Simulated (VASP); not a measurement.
# CoPtO2 (P1) in VASP: single point with r2SCAN+U

Aim: the single point of CoPtO2 with r2SCAN+U.

Everything below comes from runs of VASP 6.6.1. Logs are shortened: lines on timing, memory, paths and dates and some standing lists are left out, and cuts for length are marked.

## Step 1: The cell of the first run

The typed cell holds 4 atoms: a = 2.865 Å, b = 2.857 Å, c = 6.384 Å, α = 106.58°, β = 108.10°, γ = 58.36°.

## Step 2: Single point, r2SCAN+U, collinear spin, ferrimagnetic start

The input, POSCAR:

```
CoPtO2
1.0
    1.3977550000      2.4973680000     -0.1258630000
   -1.3917930000      2.4939260000     -0.0869580000
   -0.0834890000     -1.9211710000      6.0874020000
Pt Co O
1 1 2
Direct
    0.0589330000      0.9636730000      0.0179970000
    0.5354930000      0.6144900000      0.5130780000
    0.0914140000      0.1190830000      0.3851790000
    0.8927290000      0.9264120000      0.6459150000
```

The input, INCAR.step1:

```
PREC = Accurate ; ENCUT = 520
ISMEAR = 1 ; SIGMA = 0.0788
LREAL = False ; LASPH = True
NELM = 150 ; ISPIN = 2
MAGMOM = 0.05 0.01 -0.01 0.01 ; LMAXMIX = 4
LDAU = True ; LDAUTYPE = 2
LDAUL = -1 2 -1 ; LDAUU = 0 5.72 0
LDAUJ = 0 0 0 ; NBANDS = 28
GGA = PE ; ALGO = Normal
EDIFF = 1E-4 ; LWAVE = True
LCHARG = False
```

The input, INCAR.step2:

```
PREC = Accurate ; ENCUT = 520
EDIFF = 1E-7 ; ISMEAR = 1
SIGMA = 0.0788 ; LREAL = False
LASPH = True ; NELM = 150
ALGO = Normal ; ISIF = 2
LWAVE = False ; LCHARG = True
ISPIN = 2 ; MAGMOM = 0.05 0.01 -0.01 0.01
LORBIT = 11 ; LMAXMIX = 4
LDAU = True ; LDAUTYPE = 2
LDAUL = -1 2 -1 ; LDAUU = 0 5.72 0
LDAUJ = 0 0 0 ; LDAUPRINT = 1
METAGGA = R2SCAN ; LMIXTAU = True
LELF = True ; LVHAR = True
NBANDS = 28 ; ISTART = 1
```

The input, KPOINTS:

```
Automatic mesh
0
Gamma
  7 7 3
  0 0.5 0.5
```

Potentials or basis: VASP PAW PBE potentials, release 64 (Pt, Co, O).

On the command line:

```console
cat potpaw_PBE.64/Pt/POTCAR potpaw_PBE.64/Co/POTCAR potpaw_PBE.64/O/POTCAR > POTCAR
cp INCAR.step1 INCAR
mpirun -np 1 vasp_std > vasp.out
cp INCAR.step2 INCAR
mpirun -np 1 vasp_std > vasp.out
```

OUTCAR:

```text
PREC = Accurate
   ENCUT = 520
   EDIFF = 1E-7
   ISMEAR = 1
   LREAL = False
   LASPH = True
   NELM = 150
   ISIF = 2
   ISPIN = 2
   LORBIT = 11
   METAGGA = R2SCAN
   ISTART = 1

 ion  position               nearest neighbor table
   1  0.059  0.964  0.018-   3 2.24   4 2.26   2 3.22   2 3.25
   2  0.535  0.614  0.513-   3 1.57   4 1.60   3 1.73   4 1.93   4 1.98   3 2.21   1 3.22   1 3.25

   3  0.091  0.119  0.385-   2 1.57   2 1.73   2 2.21   1 2.24
   4  0.893  0.926  0.646-   2 1.60   2 1.93   2 1.98   1 2.26

  LATTYP: Found a triclinic cell.
 ALAT       =     2.7898214084
 B/A-ratio  =     1.0241970235
 C/A-ratio  =     2.1979264813
 COS(alpha) =     0.0519728774
 COS(beta)  =     0.2008721637
 COS(gamma) =     0.4855471969

  Lattice vectors:

 A1 = (  -2.7895480000,  -0.0034420000,   0.0389050000)
 A2 = (  -1.3917930000,   2.4939260000,  -0.0869580000)
 A3 = (  -1.3142660000,  -0.5761970000,  -5.9615390000)

Analysis of symmetry for initial positions (statically):
=====================================================================
 Subroutine PRICEL returns:
 Original cell was already a primitive cell.

 Routine SETGRP: Setting up the symmetry group for a
 triclinic supercell.

 Subroutine GETGRP returns: Found  1 space group operations
 (whereof  1 operations were pure point group operations)
 out of a pool of  2 trial point group operations.

The static configuration has the point symmetry C_1 .

Analysis of symmetry for dynamics (positions and initial velocities):
=====================================================================
 Subroutine PRICEL returns:
 Original cell was already a primitive cell.

 Routine SETGRP: Setting up the symmetry group for a
 triclinic supercell.

 Subroutine GETGRP returns: Found  1 space group operations
 (whereof  1 operations were pure point group operations)
 out of a pool of  2 trial point group operations.

The dynamic configuration has the point symmetry C_1 .

Analysis of structural, dynamic, and magnetic symmetry:
=====================================================================
 Subroutine PRICEL returns:
 Original cell was already a primitive cell.

 Routine SETGRP: Setting up the symmetry group for a
 triclinic supercell.

 Subroutine GETGRP returns: Found  1 space group operations
 (whereof  1 operations were pure point group operations)
 out of a pool of  2 trial point group operations.

The overall configuration has the point symmetry C_1 .

 Subroutine INISYM returns: Found  1 space group operations
 (whereof  1 operations are pure point group operations),
 and found     1 'primitive' translations

----------------------------------------------------------------------------------------

                                     Primitive cell

  volume of cell :      41.8006

  direct lattice vectors                    reciprocal lattice vectors
     1.397755000  2.497368000 -0.125863000     0.359192312  0.202859652  0.068948410
    -1.391793000  2.493926000 -0.086958000    -0.357905482  0.203302824  0.059253245
    -0.083489000 -1.921171000  6.087402000     0.002314005  0.007098485  0.166545695

  length of vectors
     2.864682786  2.857326783  6.383911930     0.418240408  0.415859735  0.166712962

  position of ions in fractional coordinates (direct lattice)
     0.058933000  0.963673000  0.017997000
     0.535493000  0.614490000  0.513078000
     0.091414000  0.119083000  0.385179000
     0.892729000  0.926412000  0.645915000

  ion indices of the primitive-cell ions
   primitive index   ion index
                 1           1
                 2           2
                 3           3
                 4           4

----------------------------------------------------------------------------------------

 KPOINTS: Automatic mesh

[... 27 lines left out ...]
  0.428571  0.071429  0.166667      2.000000
 -0.428571  0.071429  0.166667      2.000000
 -0.285714  0.071429  0.166667      2.000000
[... 16 lines left out ...]
  0.142857  0.500000  0.166667      2.000000
  0.285714  0.500000  0.166667      2.000000
 [... further k-points ...]
   k-points           NKPTS =     74   k-points in BZ     NKDIM =     74   number of bands    NBANDS=     28
   number of dos      NEDOS =    301   number of ions     NIONS =      4
   total plane-waves  NPLWV =  27648
   dimension x,y,z NGX =    24 NGY =   24 NGZ =   48
   dimension x,y,z NGXF=    48 NGYF=   48 NGZF=   96
   ions per type =               1   1   2
   NGX,Y,Z   is equivalent  to a cutoff of  13.93, 13.96, 12.50 a.u.
   NGXF,Y,Z  is equivalent  to a cutoff of  27.86, 27.93, 25.00 a.u.
 SYSTEM =  unknown system
   PREC   = accura    normal or accurate (medium, high low for compatibility)
   ISTART =      1    job   : 0-new  1-cont  2-samecut
   ICHARG =      0    charge: 1-file 2-atom 10-const
   ISPIN  =      2    spin polarized calculation?
   LNONCOLLINEAR =      F non collinear calculations
   LSORBIT =      F    spin-orbit coupling
   LASPH  =      T    aspherical Exc in radial PAW
   ENCUT  =  520.0 eV  38.22 Ry    6.18 a.u.   5.33  5.31 11.87*2*pi/ulx,y,z
   NELM   =    150;   NELMIN=  2; NELMDL=  0     # of ELM steps
   EDIFF  = 0.1E-06   stopping-criterion for ELM
   LREAL  =      F    real-space projection
   EDIFFG = 0.1E-05   stopping-criterion for IOM
   NSW    =      0    number of steps for IOM
   IBRION =     -1    ionic relax: 0-MD 1-quasi-New 2-CG
   NFREE  =      0    steps in history (QN), initial steepest desc. (CG)
   ISIF   =      2    stress and relaxation
   ISYM   =      2    0-nonsym 1-usesym 2-fastsym
   POTIM  = 0.5000    time-step for ionic-motion
   TEBEG  =    0.0;   TEEND  =   0.0 temperature during run
   PSTRESS=    0.0 pullay stress
   NELECT =      31.0000    total number of electrons
   NUPDOWN=      -1.0000    fix difference up-down
   EMIN   =  10.00;   EMAX   =-10.00  energy-range for DOS
   EFERMI =   0.00;   METHOD = LEGACY
   ISMEAR =     1;   SIGMA  =   0.08  broadening in eV -4-tet -1-fermi 0-gaus
   EFERMI_NEDOS =   21; number of points for ismear=-14 and -15
   IALGO  =     38    algorithm
   IMIX   =      4    mixing-type and parameters
     AMIX     =   0.40;   BMIX     =  1.00
     AMIX_MAG =   1.60;   BMIX_MAG =  1.00
  volume/ion in A,a.u.               =      10.45        70.52
  Fermi-wavevector in a.u.,A,eV,Ry     =   1.481839  2.800270 29.876318  2.195847
  Thomas-Fermi vector in A             =   2.595700
   LORBIT       =     11    0 simple, 1 ext, 2 COOP (PROOUT), +10 PAW based schemes
 LDA+U is selected, type is set to LDAUTYPE =  2
   angular momentum for each species LDAUL =    -1    2   -1
   U (eV)           for each species LDAUU =   0.0  5.7  0.0
   J (eV)           for each species LDAUJ =   0.0  0.0  0.0
   METAGGA = R2SCAN    functional components
   LHFCALC =     F    Hartree Fock is set to
   AEXX    =    0.0000 exact exchange contribution
   IVDW    =     0    specifies the selected vdW correction
   LEPSILON=     F    determine dielectric tensor
   LRPA    =     F    only Hartree local field effects (RPA)
 spin polarized calculation
 Methfessel and Paxton  Order N= 1 SIGMA  =   0.08
  energy-cutoff  :      520.00
  volume of cell :       41.80
 maximum number of plane-waves:      1136
 NGX is ok and might be reduce to    24
   NGX = 11   NGY = 11   NGZ = 23

atom =   2  type =  2  l = 2

 onsite density matrix

spin component  1

  0.8545  0.0165 -0.0073  0.2617  0.0146
  0.0165  0.7219  0.0254 -0.0493  0.2576
 -0.0073  0.0254  0.9872  0.0180 -0.0220
  0.2617 -0.0493  0.0180  0.6004  0.0167
  0.0146  0.2576 -0.0220  0.0167  0.7646

spin component  2

  0.8566  0.0126 -0.0009  0.2626  0.0095
  0.0126  0.7193  0.0237 -0.0436  0.2599
 -0.0009  0.0237  0.9880  0.0079 -0.0213
  0.2626 -0.0436  0.0079  0.5932  0.0243
  0.0095  0.2599 -0.0213  0.0243  0.7643

 occupancies and eigenvectors

  o =  0.4050  v =  0.0000  0.0000  0.0000  0.0000  0.0000  0.4356 -0.3913  0.0385 -0.7421  0.3240      0.0000  0.0000  0.0000  0.0000  0.0000  0.0000  0.0000  0.0000  0.0000  0.0000
  o =  0.4094  v =  0.4399 -0.4008  0.0580 -0.7387  0.3110  0.0000  0.0000  0.0000  0.0000  0.0000      0.0000  0.0000  0.0000  0.0000  0.0000  0.0000  0.0000  0.0000  0.0000  0.0000
  o =  0.5034  v =  0.0000  0.0000  0.0000  0.0000  0.0000 -0.3004 -0.6198  0.0492  0.4125  0.5941      0.0000  0.0000  0.0000  0.0000  0.0000  0.0000  0.0000  0.0000  0.0000  0.0000
  o =  0.5066  v = -0.3031 -0.6114  0.0400  0.4088  0.6047  0.0000  0.0000  0.0000  0.0000  0.0000      0.0000  0.0000  0.0000  0.0000  0.0000  0.0000  0.0000  0.0000  0.0000  0.0000
  o =  0.9898  v =  0.0720 -0.0661 -0.9948  0.0120  0.0270  0.0000  0.0000  0.0000  0.0000  0.0000      0.0000  0.0000  0.0000  0.0000  0.0000  0.0000  0.0000  0.0000  0.0000  0.0000
  o =  0.9899  v =  0.0000  0.0000  0.0000  0.0000  0.0000  0.0633 -0.0645 -0.9951  0.0307  0.0258      0.0000  0.0000  0.0000  0.0000  0.0000  0.0000  0.0000  0.0000  0.0000  0.0000
  o =  1.0005  v = -0.2729  0.6441 -0.0471 -0.2318  0.6743  0.0000  0.0000  0.0000  0.0000  0.0000      0.0000  0.0000  0.0000  0.0000  0.0000  0.0000  0.0000  0.0000  0.0000  0.0000
  o =  1.0006  v =  0.0000  0.0000  0.0000  0.0000  0.0000 -0.2765  0.6443 -0.0481 -0.2075  0.6805      0.0000  0.0000  0.0000  0.0000  0.0000  0.0000  0.0000  0.0000  0.0000  0.0000
  o =  1.0223  v =  0.7968  0.2153  0.0570  0.4829  0.2868  0.0000  0.0000  0.0000  0.0000  0.0000      0.0000  0.0000  0.0000  0.0000  0.0000  0.0000  0.0000  0.0000  0.0000  0.0000
  o =  1.0224  v =  0.0000  0.0000  0.0000  0.0000  0.0000  0.7997  0.2082  0.0596  0.4850  0.2799      0.0000  0.0000  0.0000  0.0000  0.0000  0.0000  0.0000  0.0000  0.0000  0.0000

 number of electron      31.0000001 magnetization       0.0662764

 Free energy of the ion-electron system (eV)
  ---------------------------------------------------
  ext. energy  EPLUGINS =         0.00000000
  ---------------------------------------------------
  free energy    TOTEN  =       -74.02336704 eV

  energy without entropy =      -74.02348899  energy(sigma->0) =      -74.02340769

 E-fermi :   8.0421     XC(G=0): -13.3620

 val. band max:        8.0404407600   @ k =   0.2857  -0.3571   0.1667
 cond. band min:       8.0435512295   @ k =   0.4286   0.0714   0.5000
 fundamental gap:      0.0031104695
 Fermi energy:         8.0421481173

 spin component 1

 k-point     1 :       0.0000    0.0714    0.1667
  band No.  band energies     occupation
      1     -15.0612      1.00000
      2     -12.3673      1.00000
      3      -1.6964      1.00000
      4      -0.2163      1.00000
      5       0.0867      1.00000
      6       1.2507      1.00000
[... 1433 lines left out ...]
     26      25.9919      0.00000
     27      26.8846      0.00000

 [... further k-points ...]

 [bands above 27 left out]

------------------------ aborting loop because EDIFF is reached ----------------------------------------

  FORCE on cell =-STRESS in cart. coord.  units (eV):
  Direction    XX          YY          ZZ          XY          YZ          ZX
  --------------------------------------------------------------------------------------
  -------------------------------------------------------------------------------------
  Total       11.9059726      7.7427147      3.1859029     -1.5977310      2.6074519      3.7267531
  in kB      456.3441831    296.7706150    122.1125154    -61.2394524     99.9410590    142.8427696
  external PRESSURE =     291.7424378 kB  Pullay stress =       0.0000000 kB

 VOLUME and BASIS-vectors are now :
 -----------------------------------------------------------------------------
  energy-cutoff  :      520.00
  volume of cell :       41.80
      direct lattice vectors                 reciprocal lattice vectors
     1.397755000  2.497368000 -0.125863000     0.359192312  0.202859652  0.068948410
    -1.391793000  2.493926000 -0.086958000    -0.357905482  0.203302824  0.059253245
    -0.083489000 -1.921171000  6.087402000     0.002314005  0.007098485  0.166545695

 POSITION                                       TOTAL-FORCE (eV/Angst)
 -----------------------------------------------------------------------------------
     -1.26036      2.51593      0.01834        -0.863988     -0.047188     -0.168503
     -0.14959      1.88411      3.00248         4.551247    -11.253946      2.911145
     -0.07012     -0.21472      2.32288        -4.020667      5.116526     -9.538597
     -0.09548      3.29896      3.73902         0.333408      6.184609      6.795955
 -----------------------------------------------------------------------------------
    total drift:                                0.000307     -0.001338     -0.003312

  FREE ENERGIE OF THE ION-ELECTRON SYSTEM (eV)
  ---------------------------------------------------
  free  energy   TOTEN  =       -74.0233670398 eV

  energy  without entropy=      -74.0234889908  energy(sigma->0) =      -74.02340769

 total charge

# of ion       s       p       d       tot
------------------------------------------
    1        0.573   0.417   7.948   8.938
    2        0.602   0.963   7.787   9.352
    3        1.584   3.570   0.000   5.154
    4        1.580   3.524   0.000   5.104
--------------------------------------------------
tot          4.339   8.474  15.735  28.548

 magnetization (x)

# of ion       s       p       d       tot
------------------------------------------
    1       -0.000  -0.002   0.063   0.061
    2        0.000   0.000   0.007   0.007
    3        0.000   0.000   0.000   0.000
    4        0.000  -0.001   0.000  -0.000
--------------------------------------------------
tot          0.001  -0.002   0.070   0.068
```

It took 9.7 min on 1 thread of Intel Xeon 6975P-C (Granite Rapids), shared host; peak memory 0.31 GiB.

Results:

| Item | Value |
| --- | --- |
| Free energy | -74.0234 eV |
| Pressure | 29.2 GPa |
| Largest force | 12.484 eV/Å |
| Net moment | 0.07 μB per cell |
| Site moments | Pt +0.06; Co +0.01; O +0.00, -0.00 μB |
| Valence electrons inside the program's atomic spheres | Pt 8.94; Co 9.35; O 5.15, 5.10 |

Forces on the atoms (eV/Å):
```
Pt   -0.864  -0.047  -0.169
Co    4.551 -11.254   2.911
O    -4.021   5.117  -9.539
O     0.333   6.185   6.796
```

Eigenvalues of the final occupation matrices:
```csv
site,spin,trace,eigenvalues
site 2 d,1,3.93,0.41 0.51 0.99 1.00 1.02
site 2 d,2,3.92,0.41 0.50 0.99 1.00 1.02
```

Caveat: the k points lie up to 0.38 Å⁻¹ apart; the PAW data sets were made with another functional, which shifts forces and pressure a little; spin-orbit coupling is left out, which moves the levels of the heavy elements.
